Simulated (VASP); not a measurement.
A run of VASP 6.6.1:

The input INCAR:

```
PREC     = Accurate       # precision mode
ENCUT    = 600            # plane-wave cutoff, eV
EDIFF    = 1E-6           # SCF threshold, eV
ISMEAR   = 0              # smearing method
SIGMA    = 0.15           # smearing width, eV
LREAL    = F              # projectors in reciprocal space
LASPH    = T              # aspherical terms in the spheres
NELM     = 120            # most SCF steps
ALGO     = Normal         # electronic algorithm
ISIF     = 2              # what is computed and relaxed
LWAVE    = F              # write WAVECAR
LCHARG   = F              # write CHGCAR
GGA      = PE             # functional
NBANDS   = 46             # bands
GGA_COMPAT= F
```

KPOINTS

```
Automatic mesh
0
Gamma
  3 3 2
```

Contents of POSCAR:

```
TaBi2O5
1.0
    4.0756480827      0.0000000000      0.0000000000
    0.0000000000      4.0756480827      0.0000000000
    0.0000000000      0.0000000000      6.5811102889
Ta Bi O
1 2 5
Direct
    0.0000000000      0.0000000000      0.5000000000
    0.0000000000      0.0000000000      0.0000000000
    0.5000000000      0.5000000000      0.5000000000
    0.0000000000      0.5000000000      0.3203274762
    0.5000000000      0.0000000000      0.6796725238
    0.5000000000      0.0000000000      0.3203274762
    0.0000000000      0.5000000000      0.6796725238
    0.5000000000      0.5000000000      0.0000000000
```

Potentials or basis: VASP PAW PBE potentials, release 64 (Ta_pv, Bi_d, O).

Launch:

```sh
$ cat potpaw_PBE.64/Ta_pv/POTCAR potpaw_PBE.64/Bi_d/POTCAR potpaw_PBE.64/O/POTCAR > POTCAR
$ mpirun -np 1 vasp_std > vasp.out
```

Hardware: 1 thread of Intel Xeon 8481C (shared host).

Q: Estimate the wall time of this run.

A: It took 96 s on 1 thread of Intel Xeon 8481C, with other jobs on the host, peak memory 0.25 GiB. Counts: scf iterations 20, k points 6.
